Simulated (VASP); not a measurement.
A run of VASP 6.6.1 is set up as follows.

Contents of POSCAR:

```
WSe2
1.0
    3.2676534584      0.0000000000      0.0000000000
   -1.6338267292      2.8298709058      0.0000000000
    0.0000000000      0.0000000000     24.7600000000
Se W
2 1
Direct
    0.6666666667      0.3333333333      0.2916385132
    0.6666666667      0.3333333333      0.4270362318
    0.3333333333      0.6666666667      0.3593196994
```

Contents of INCAR.step1:

```
SYSTEM = WSe2
ALGO = Normal
DIPOL = 0.5 0.5 0.359
EDIFF = 1E-5
ENCUT = 440
GGA = PE
GGA_COMPAT = .FALSE.
IDIPOL = 3
ISMEAR = 0
LASPH = .TRUE.
LCHARG = .FALSE.
LDIPOL = .TRUE.
LREAL = .FALSE.
LWAVE = .TRUE.
NBANDS = 20
NELM = 120
NELMDL = -8
PREC = Accurate
SIGMA = 0.04
```

The input INCAR.step2:

```
SYSTEM = WSe2
ALGO = Normal
BPARAM = 11.95
CPARAM = 0.0093
DIPOL = 0.5 0.5 0.359
EDIFF = 1E-6
ENCUT = 440
GGA_COMPAT = .FALSE.
IDIPOL = 3
ISIF = 2
ISMEAR = 0
ISTART = 1
IVDW_NL = 2
LASPH = .TRUE.
LCHARG = .FALSE.
LDIPOL = .TRUE.
LMIXTAU = .TRUE.
LREAL = .FALSE.
LUSE_VDW = .TRUE.
LWAVE = .FALSE.
METAGGA = R2SCAN
NBANDS = 20
NELM = 120
PREC = Accurate
SIGMA = 0.04
```

Contents of KPOINTS:

```
k-points
0
G
  12 12 1
  0 0 0
```

Potentials or basis: VASP PAW PBE potentials, release 64 (Se, W_sv).

Launch:

```console
$ cat potpaw_PBE.64/Se/POTCAR potpaw_PBE.64/W_sv/POTCAR > POTCAR
$ cp INCAR.step1 INCAR
$ mpirun -np 1 vasp_std > vasp.out
$ cp INCAR.step2 INCAR
$ mpirun -np 1 vasp_std > vasp.out
```

Problem. What does it give for the largest force?

Solution. 0.085 eV/Å.

Problem. What does it give for the band gap on the k mesh?

Solution. 1.83 eV (least direct gap 1.83 eV).

Forces in eV/Å, atoms in the order of the input:
```
Se   0.000  0.000 -0.085
Se   0.000  0.000  0.072
W    0.000  0.000  0.013
```

Caveat: the PAW data sets were made with another functional, which shifts forces and pressure a little; spin-orbit coupling is left out, which moves the levels of the heavy elements.

The VASP run behind this (3 atoms in its input) took 7.5 min of wall time on one MPI rank of Intel Xeon 8259CL. The host was shared with other jobs, which can slow a run.
